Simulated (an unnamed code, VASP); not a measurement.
# Re: VASP beside the unnamed code

```xyz
3
Lattice="1.4111 0.8147 6.8300 -1.4111 0.8147 6.8300 0.0000 -1.6294 6.8300" Properties=species:S:1:pos:R:3 pbc="T T T"
Re    0.0000    0.0000    0.0000
Re    0.0000    0.0000    4.5523
Re    0.0000    0.0000   15.9376
```

Change from the starting cell: volume scaled by 1.06, crystal datasets.

Alike in both runs: task electric field gradients; functional PBEsol; k mesh 15 × 15 × 15; occupations fermi-dirac, width 0.05 eV; no spin polarisation.

|  | VASP | unnamed code |
| --- | --- | --- |
| version | VASP 6.6.1 | unnamed code |
| potentials or method | VASP PAW PBE potentials, release 64 (Re), cutoff 520 eV | all-electron PAW with datasets made for the crystal, scalar-relativistic |

|  | VASP | unnamed code | unnamed code less VASP |
| --- | --- | --- | --- |
| pressure (GPa) | -25.5 | -24.8 | +0.65 |
| traceless stress, the component that is largest in VASP (GPa) | -0.72 | -0.66 | +0.062 |
| rms of the force components (eV/Å) | 0.003 | 0.001 | -0.0023 |
| size of Vzz on the site where it differs most (V/Å²) | 34.4 | 21.2 | -13.18 |

VASP's potentials were made for PBE, not for PBEsol. Atom by atom the forces differ by 0.002 eV/Å (rms over components). The unnamed code ran all-electron here, and VASP with PAW potentials.

Neither program's run includes spin-orbit coupling.

Time and hardware:

|  | VASP | unnamed code |
| --- | --- | --- |
| wall time | not given | 211 s |
| run on | 1 core | 1 thread |
| processor | Intel Xeon Platinum 8488C (Sapphire Rapids) | Arm Neoverse V2 |
| launch command | `mpirun -np 1 vasp_std > vasp.out` | `dft run input.yaml --threads 1 --pin off --max-ram 6144MiB --backend cpu --events-out ev --progress --plain --runs-dir out` |

Each time is that of a single run on a host shared with other jobs, which can slow it. A run may also have computed things that aren't shown. The unnamed code was a development build.
